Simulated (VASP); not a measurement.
# Zr (I4/mmm) in VASP: further runs

The runs below take Zr through single point, with PBEsol.

Program: VASP 6.6.1. These are calculated values, not measurements. Logs are shortened: lines on timing, memory, paths and dates and some standing lists are left out, and cuts for length are marked.

## (1) The cell of the first run

The structure is tetragonal, space group I4/mmm (No. 139). Conventional cell: a = 3.061 Å, b = 3.061 Å, c = 4.510 Å, α = 90.00°, β = 90.00°, γ = 90.00°. Within 4.0 Å of Zr (site symmetry 4/mmm) lie 12 Zr at 3.06 to 3.13 Å.

## (2) Single point, PBEsol (strain -0.040 along x and y, +0.000 along z)

File INCAR:

```
SYSTEM = Zr
PREC = Accurate
ENCUT = 520
EDIFF = 1E-6
ISMEAR = 0
SIGMA = 0.15
LREAL = .False.
LASPH = .True.
NELM = 80
ALGO = Normal
ISIF = 2
LWAVE = .False.
LCHARG = .True.
GGA = PS
LELF = .True.
LVHAR = .True.
NBANDS = 12
```

File KPOINTS:

```
Automatic mesh
0
Gamma
  18 18 18
  0 0 0
```

File POSCAR:

```
Zr
1.0
    0.0000000000      2.1648000000      2.2550000000
    2.1648000000      0.0000000000      2.2550000000
    2.1648000000      2.1648000000      0.0000000000
Zr
1
Direct
    0.0000000000      0.0000000000      0.0000000000
```

Potentials or basis: VASP PAW PBE potentials, release 64 (Zr_sv).

Launch:

```bash
$ cat potpaw_PBE.64/Zr_sv/POTCAR > POTCAR
$ mpirun -np 1 vasp_std > vasp.out
```

OUTCAR:

```text
SYSTEM = Zr
   PREC = Accurate
   ENCUT = 520
   EDIFF = 1E-6
   ISMEAR = 0
   LREAL = .False.
   LASPH = .True.
   NELM = 80
   ISIF = 2
   GGA = PS

 ion  position               nearest neighbor table
   1  0.000  0.000  0.000-

  LATTYP: Found a body centered tetragonal cell.
 ALAT       =     3.0614895198
 C/A-ratio  =     1.4731391275

  Lattice vectors:

 A1 = (  -2.1648000000,   0.0000000000,   2.2550000000)
 A2 = (   2.1648000000,   0.0000000000,   2.2550000000)
 A3 = (   0.0000000000,   2.1648000000,  -2.2550000000)

Analysis of symmetry for initial positions (statically):
=====================================================================
 Subroutine PRICEL returns:
 Original cell was already a primitive cell.

 Routine SETGRP: Setting up the symmetry group for a
 body centered tetragonal supercell.

 Subroutine GETGRP returns: Found 16 space group operations
 (whereof 16 operations were pure point group operations)
 out of a pool of 16 trial point group operations.

The static configuration has the point symmetry D_4h.

Analysis of symmetry for dynamics (positions and initial velocities):
=====================================================================
 Subroutine PRICEL returns:
 Original cell was already a primitive cell.

 Routine SETGRP: Setting up the symmetry group for a
 body centered tetragonal supercell.

 Subroutine GETGRP returns: Found 16 space group operations
 (whereof 16 operations were pure point group operations)
 out of a pool of 16 trial point group operations.

The dynamic configuration has the point symmetry D_4h.

 Subroutine INISYM returns: Found 16 space group operations
 (whereof 16 operations are pure point group operations),
 and found     1 'primitive' translations

----------------------------------------------------------------------------------------

                                     Primitive cell

  volume of cell :      21.1355

  direct lattice vectors                    reciprocal lattice vectors
     0.000000000  2.164800000  2.255000000    -0.230968219  0.230968219  0.221729490
     2.164800000  0.000000000  2.255000000     0.230968219 -0.230968219  0.221729490
     2.164800000  2.164800000  0.000000000     0.230968219  0.230968219 -0.221729490

  length of vectors
     3.125921311  3.125921311  3.061489520     0.394786782  0.394786782  0.394786782

  position of ions in fractional coordinates (direct lattice)
     0.000000000  0.000000000  0.000000000

  ion indices of the primitive-cell ions
   primitive index   ion index
                 1           1

----------------------------------------------------------------------------------------

 KPOINTS: Automatic mesh

Automatic generation of k-mesh.
 Grid dimensions read from file:
 generate k-points for:   18   18   18

 Generating k-lattice:

  Cartesian coordinates                     Fractional coordinates (reciprocal lattice)
    -0.012831568  0.012831568  0.012318305     0.055555556  0.000000000  0.000000000
     0.012831568 -0.012831568  0.012318305     0.000000000  0.055555556  0.000000000
     0.012831568  0.012831568 -0.012318305     0.000000000  0.000000000  0.055555556

  Length of vectors
     0.021932599  0.021932599  0.021932599

  Shift w.r.t. Gamma in fractional coordinates (k-lattice)
     0.000000000  0.000000000  0.000000000

 Subroutine IBZKPT returns following result:
 ===========================================

 Found    480 irreducible k-points:

 Following reciprocal coordinates:
            Coordinates               Weight
  0.000000  0.000000  0.000000      1.000000
  0.055556  0.000000  0.000000      8.000000
  0.111111  0.000000  0.000000      8.000000
  0.166667  0.000000  0.000000      8.000000
  0.222222 -0.000000  0.000000      8.000000
  0.277778 -0.000000  0.000000      8.000000
[... 16 lines left out ...]
 -0.277778  0.055556  0.000000      8.000000
 -0.222222  0.055556  0.000000      8.000000
 [... further k-points ...]
   k-points           NKPTS =    480   k-points in BZ     NKDIM =    480   number of bands    NBANDS=     12
   number of dos      NEDOS =    301   number of ions     NIONS =      1
   total plane-waves  NPLWV =  13824
   dimension x,y,z NGX =    24 NGY =   24 NGZ =   24
   dimension x,y,z NGXF=    48 NGYF=   48 NGZF=   48
   ions per type =               1
   NGX,Y,Z   is equivalent  to a cutoff of  12.76, 12.76, 13.03 a.u.
   NGXF,Y,Z  is equivalent  to a cutoff of  25.53, 25.53, 26.07 a.u.
 SYSTEM =  Zr
   PREC   = accura    normal or accurate (medium, high low for compatibility)
   ISTART =      0    job   : 0-new  1-cont  2-samecut
   ICHARG =      2    charge: 1-file 2-atom 10-const
   ISPIN  =      1    spin polarized calculation?
   LNONCOLLINEAR =      F non collinear calculations
   LSORBIT =      F    spin-orbit coupling
   LASPH  =      T    aspherical Exc in radial PAW
   ENCUT  =  520.0 eV  38.22 Ry    6.18 a.u.   5.81  5.81  5.69*2*pi/ulx,y,z
   NELM   =     80;   NELMIN=  2; NELMDL= -5     # of ELM steps
   EDIFF  = 0.1E-05   stopping-criterion for ELM
   LREAL  =      F    real-space projection
   EDIFFG = 0.1E-04   stopping-criterion for IOM
   NSW    =      0    number of steps for IOM
   IBRION =     -1    ionic relax: 0-MD 1-quasi-New 2-CG
   NFREE  =      0    steps in history (QN), initial steepest desc. (CG)
   ISIF   =      2    stress and relaxation
   ISYM   =      2    0-nonsym 1-usesym 2-fastsym
   POTIM  = 0.5000    time-step for ionic-motion
   TEBEG  =    0.0;   TEEND  =   0.0 temperature during run
   PSTRESS=    0.0 pullay stress
   NELECT =      12.0000    total number of electrons
   NUPDOWN=      -1.0000    fix difference up-down
   EMIN   =  10.00;   EMAX   =-10.00  energy-range for DOS
   EFERMI =   0.00;   METHOD = LEGACY
   ISMEAR =     0;   SIGMA  =   0.15  broadening in eV -4-tet -1-fermi 0-gaus
   EFERMI_NEDOS =   21; number of points for ismear=-14 and -15
   IALGO  =     38    algorithm
   IMIX   =      4    mixing-type and parameters
     AMIX     =   0.40;   BMIX     =  1.00
     AMIX_MAG =   1.60;   BMIX_MAG =  1.00
  volume/ion in A,a.u.               =      21.14       142.63
  Fermi-wavevector in a.u.,A,eV,Ry     =   1.355599  2.561711 25.002725  1.837648
  Thomas-Fermi vector in A             =   2.482673
   LORBIT       =      0    0 simple, 1 ext, 2 COOP (PROOUT), +10 PAW based schemes
   GGA     = PS    functional components
   LHFCALC =     F    Hartree Fock is set to
   AEXX    =    0.0000 exact exchange contribution
   IVDW    =     0    specifies the selected vdW correction
   LEPSILON=     F    determine dielectric tensor
   LRPA    =     F    only Hartree local field effects (RPA)
 non-spin polarized calculation
 Gauss-broadening in eV      SIGMA  =   0.15
  energy-cutoff  :      520.00
  volume of cell :       21.14
 maximum number of plane-waves:       580
   NGX = 11   NGY = 11   NGZ = 11

 number of electron      12.0000000 magnetization

 Free energy of the ion-electron system (eV)
  ---------------------------------------------------
  ext. energy  EPLUGINS =         0.00000000
  ---------------------------------------------------
  free energy    TOTEN  =        -9.03664887 eV

  energy without entropy =       -9.02216141  energy(sigma->0) =       -9.02940514

 E-fermi :   9.8668     XC(G=0): -11.6524

 val. band max:        9.8664173645   @ k =  -0.2778   0.0000   0.0556
 cond. band min:       9.8700155387   @ k =  -0.2778   0.0556   0.3333
 fundamental gap:      0.0035981742
 Fermi energy:         9.8667930005

 k-point     1 :       0.0000    0.0000    0.0000
  band No.  band energies     occupation
      1     -38.5682      2.00000
      2     -15.9525      2.00000
      3     -15.9379      2.00000
      4     -15.9379      2.00000
      5       4.1596      2.00000
      6      10.5613      0.00000
      7      11.0357      0.00000
      8      11.0357      0.00000
      9      13.2410      0.00000
     10      13.9360      0.00000
     11      20.5967      0.00000
     12      24.3584      0.00000

 k-point     2 :       0.0556    0.0000    0.0000
  band No.  band energies     occupation
      1     -38.5619      2.00000
      2     -15.9867      2.00000
      3     -15.9531      2.00000
      4     -15.9420      2.00000
      5       4.2719      2.00000
      6      10.5608      0.00000
      7      10.9810      0.00000
      8      11.0897      0.00000
      9      13.1942      0.00000
     10      13.8676      0.00000
     11      20.8420      0.00000
     12      24.3181      0.00000

 k-point     3 :       0.1111    0.0000    0.0000
  band No.  band energies     occupation
      1     -38.5439      2.00000
      2     -16.1088      2.00000
      3     -15.9720      2.00000
      4     -15.9536      2.00000
      5       4.5946      2.00000
      6      10.4352      0.00000
      7      10.9637      0.00000
      8      11.2343      0.00000
      9      13.0985      0.00000
     10      13.7022      0.00000
     11      21.4903      0.00000
     12      23.6984      0.00000
[... 286 lines left out ...]
 k-point    23 :      -0.2778    0.0556    0.0000
  band No.  band energies     occupation
      1     -38.4276      2.00000
      2     -16.8278      2.00000
      3     -16.1193      2.00000
      4     -16.0098      2.00000
      5       6.4211      2.00000
      6       9.8326      1.25275
      7      10.8156      0.00000
      8      11.4191      0.00000
      9      13.6348      0.00000
     10      14.4814      0.00000
     11      20.7514      0.00000
     12      24.5309      0.00000

 k-point    24 :      -0.2222    0.0556    0.0000
  band No.  band energies     occupation
      1     -38.4636      2.00000
      2     -16.6106      2.00000
      3     -16.0831      2.00000
      4     -15.9861      2.00000
      5       5.9480      2.00000
      6       9.7838      1.56618
      7      10.9855      0.00000
      8      11.5577      0.00000
      9      13.2283      0.00000
     10      13.8920      0.00000
     11      21.3716      0.00000
     12      24.3508      0.00000

 [... further k-points ...]
[... 5 lines left out ...]
  --------------------------------------------------------------------------------------
  -------------------------------------------------------------------------------------
  Total        0.7645490      0.7645490      0.5954166      0.0000000     -0.0000000      0.0000000
  in kB       57.9567213     57.9567213     45.1356174      0.0000000     -0.0000000      0.0000000
  external PRESSURE =      53.6830200 kB  Pullay stress =       0.0000000 kB

 VOLUME and BASIS-vectors are now :
 -----------------------------------------------------------------------------
  energy-cutoff  :      520.00
  volume of cell :       21.14
      direct lattice vectors                 reciprocal lattice vectors
     0.000000000  2.164800000  2.255000000    -0.230968219  0.230968219  0.221729490
     2.164800000  0.000000000  2.255000000     0.230968219 -0.230968219  0.221729490
     2.164800000  2.164800000  0.000000000     0.230968219  0.230968219 -0.221729490

 POSITION                                       TOTAL-FORCE (eV/Angst)
 -----------------------------------------------------------------------------------
      0.00000      0.00000      0.00000         0.000000      0.000000      0.000000
 -----------------------------------------------------------------------------------
    total drift:                                0.000000      0.000000     -0.000000

  FREE ENERGIE OF THE ION-ELECTRON SYSTEM (eV)
  ---------------------------------------------------
  free  energy   TOTEN  =        -9.0366488736 eV

  energy  without entropy=       -9.0221614112  energy(sigma->0) =       -9.02940514
```

Wall time 50 s (1 thread of Intel Xeon 6975P-C (Granite Rapids), shared host); peak memory 0.22 GiB.

What came out:

```yaml
Free_energy: -9.0366 eV
Pressure: 5.4 GPa
Band_gap_on_the_k_mesh: zero (bands 6 and 7 overlap by 1.62 eV)
```

Caveat: the cell differs from its parent crystal (strain -0.040 along x and y, +0.000 along z); the cell stands under pressure; the PAW data sets were made with another functional, which shifts forces and pressure a little.

## (3) Single point, PBEsol (strain -0.040 along x and y, +0.040 along z)

File INCAR:

```
SYSTEM = Zr
  PREC = Accurate
  ENCUT = 520
  EDIFF = 1E-6
  ISMEAR = 0
  SIGMA = 0.15
  LREAL = .FALSE.
  LASPH = .TRUE.
  NELM = 100
  ALGO = Normal
  ISIF = 2
  LWAVE = .FALSE.
  LCHARG = .TRUE.
  GGA = PS
  LELF = .TRUE.
  LVHAR = .TRUE.
  NBANDS = 12
```

File KPOINTS:

```
regular mesh
0
G
  18 18 18
  0 0 0
```

File POSCAR:

```
Zr
1.0
    0.0000000000      2.1648000000      2.3452000000
    2.1648000000      0.0000000000      2.3452000000
    2.1648000000      2.1648000000      0.0000000000
Zr
1
Direct
    0.0000000000      0.0000000000      0.0000000000
```

Potentials or basis: VASP PAW PBE potentials, release 64 (Zr_sv).

Launch:

```bash
$ cat potpaw_PBE.64/Zr_sv/POTCAR > POTCAR
$ mpirun -np 1 vasp_std > vasp.out
```

Wall time 44 s (1 thread of Intel Xeon 6975P-C (Granite Rapids), shared host); peak memory 0.23 GiB.

It converged, with:

- Free energy: -9.0471 eV
- Pressure: 1.1 GPa
- Band gap on the k mesh: zero (bands 6 and 7 overlap by 1.35 eV)

Stress tensor (GPa, compression positive):
```
 1.91  0.00  0.00
 0.00  1.91  0.00
 0.00  0.00 -0.53
```

Levels at points of the mesh, in eV from the Fermi level:
| k point | band 3 | band 4 | band 5 | band 6 | band 7 | band 8 | band 9 | band 10 |
| --- | --- | --- | --- | --- | --- | --- | --- | --- |
| (0.00, 0.00, 0.00) | -25.91 | -25.91 | -5.63 | 0.45 | 1.37 | 1.37 | 2.91 | 4.23 |
| (0.50, 0.00, 0.00) | -26.14 | -25.99 | -3.07 | 0.37 | 1.31 | 1.39 | 5.33 | 5.79 |
| (0.50, 0.50, 0.00) | -26.22 | -26.22 | -3.18 | -2.24 | 2.55 | 5.67 | 6.09 | 6.09 |
| (0.50, 0.00, 0.50) | -26.47 | -26.29 | -3.19 | -2.37 | 3.80 | 5.42 | 5.61 | 6.62 |

Caveat: the cell differs from its parent crystal (strain -0.040 along x and y, +0.040 along z); the PAW data sets were made with another functional, which shifts forces and pressure a little.

## (4) Single point, PBEsol (strain +0.000 along x and y, +0.040 along z)

File INCAR:

```
SYSTEM = Zr
ALGO = Fast
EDIFF = 1E-6
ENCUT = 520
GGA = PS
ISIF = 2
ISMEAR = 0
LASPH = .True.
LCHARG = .False.
LREAL = .False.
LWAVE = .False.
NBANDS = 12
NELM = 100
PREC = Accurate
SIGMA = 0.15
```

File KPOINTS:

```
k-points
0
Gamma
  18 18 18
  0 0 0
```

File POSCAR:

```
Zr
1.0
    0.0000000000      2.2550000000      2.3452000000
    2.2550000000      0.0000000000      2.3452000000
    2.2550000000      2.2550000000      0.0000000000
Zr
1
Direct
    0.0000000000      0.0000000000      0.0000000000
```

Launch:

```bash
$ cat potpaw_PBE.64/Zr_sv/POTCAR > POTCAR
$ mpirun -np 1 vasp_std > vasp.out
```

It took 74 s on 1 thread of Intel Xeon 6975P-C (Granite Rapids), shared host; peak memory 0.24 GiB.

It converged, with:

```
Free energy            : -9.0247 eV
Pressure               : -5.9 GPa
Band gap on the k mesh : zero (bands 6 and 7 overlap by 1.44 eV)
```

Stress tensor (GPa, compression positive):
```
-5.48  0.00  0.00
 0.00 -5.48  0.00
 0.00  0.00 -6.82
```

Levels at points of the mesh, in eV from the Fermi level:
| k point | band 4 | band 5 | band 6 | band 7 | band 8 | band 9 |
| --- | --- | --- | --- | --- | --- | --- |
| (0.00, 0.00, 0.00) | -26.21 | -5.51 | 0.72 | 1.12 | 1.12 | 3.02 |
| (0.50, 0.00, 0.00) | -26.30 | -2.88 | 0.59 | 1.02 | 1.04 | 4.94 |
| (0.50, 0.50, 0.00) | -26.49 | -2.89 | -2.04 | 2.49 | 5.08 | 5.54 |
| (0.50, 0.00, 0.50) | -26.52 | -2.87 | -2.11 | 3.07 | 5.01 | 5.34 |

Caveat: the cell differs from its parent crystal (strain +0.000 along x and y, +0.040 along z); the cell stands under tension; the PAW data sets were made with another functional, which shifts forces and pressure a little.

## (5) The runs side by side

| cell | gap on the mesh (eV) | pressure (GPa) |
| --- | --- | --- |
| a = 3.126, b = 3.126, c = 3.061 Å, angles 60.7, 60.7, 58.6°, 1 atom | none | 5.4 |
| a = 3.192, b = 3.192, c = 3.061 Å, angles 61.3, 61.3, 57.3°, 1 atom | none | 1.1 |
| a = 3.253, b = 3.253, c = 3.189 Å, angles 60.7, 60.7, 58.7°, 1 atom | none | -5.9 |

Alike in all rows: task single point; level PBEsol; potentials or basis VASP PAW PBE potentials, release 64 (Zr_sv); no spin polarisation; k mesh 18 × 18 × 18; cutoff (eV) 520; smearing gaussian 0.15 eV.

Caveats: the PAW data sets were made with another functional, which shifts forces and pressure a little; the cell stands under pressure (at least some runs); the cell stands under tension (at least some runs).

Absolute energies hang on the potentials; compare differences alone.
